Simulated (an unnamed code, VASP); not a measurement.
Two plane-wave programs on Sn2Ge

```xyz
6
Lattice="-2.8337 2.8337 4.7190 2.8337 -2.8337 4.7190 2.8337 2.8337 -4.7190" Properties=species:S:1:pos:R:3 pbc="T T T"
Sn    2.8337    0.0000    4.1376
Sn    2.8337    0.0000    0.5814
Sn    0.0000    0.0000    6.4971
Sn    0.0000    0.0000    2.9409
Ge    0.0000    0.0000    0.0000
Ge    0.0000    2.8337    2.3595
```

Alike in both runs: functional PBE; k mesh 4 × 4 × 4; occupations gaussian, width 0.2 eV; no spin polarisation.

The unnamed code relaxed the structure, and its values are those at the end. VASP's run is a single point on that final structure, the one shown.

|  | VASP | unnamed code |
| --- | --- | --- |
| version | VASP 6.6.1 | unnamed code |
| potentials or method | VASP PAW PBE potentials, release 64 (Sn_d, Ge_d) | scalar-relativistic, plane waves, PAW |
| plane-wave cutoff (eV) | 520 | 420 |
| valence electrons in the cell | 84 | 84 |

VASP gave:

| Property | Result |
| --- | --- |
| gap on the k mesh at the Fermi level (eV) | none |
| pressure (GPa) | -0.1 |
| rms of the force components (eV/Å) | 0.015 |

Question: What did the unnamed code give for the same quantities?

Answer: gap on the k mesh at the Fermi level (eV): none; pressure (GPa): 0.0; rms of the force components (eV/Å): 0.015.

A gap of «none» marks a metal or a gap that the smearing closes.

The k mesh is coarse, so the values compare programs but aren't converged.

Time and hardware:

|  | unnamed code | VASP |
| --- | --- | --- |
| wall time | 32 s | not given |
| run on | 1 thread | 1 core |
| processor | Intel Xeon at 2.7 GHz | AMD EPYC 9R45 (Zen 5) |
| launch command | `dft run input.yaml --threads 1 --pin off --max-ram 2560MiB --backend cpu --events-out ev --progress --plain --runs-dir out` | `mpirun -np 1 vasp_std > vasp.out` |

Each run was timed once on a shared host, so it is rough. The unnamed code's time covers its whole relaxation, of 5 steps. The unnamed code was a development build. These times show the scale of the cost.
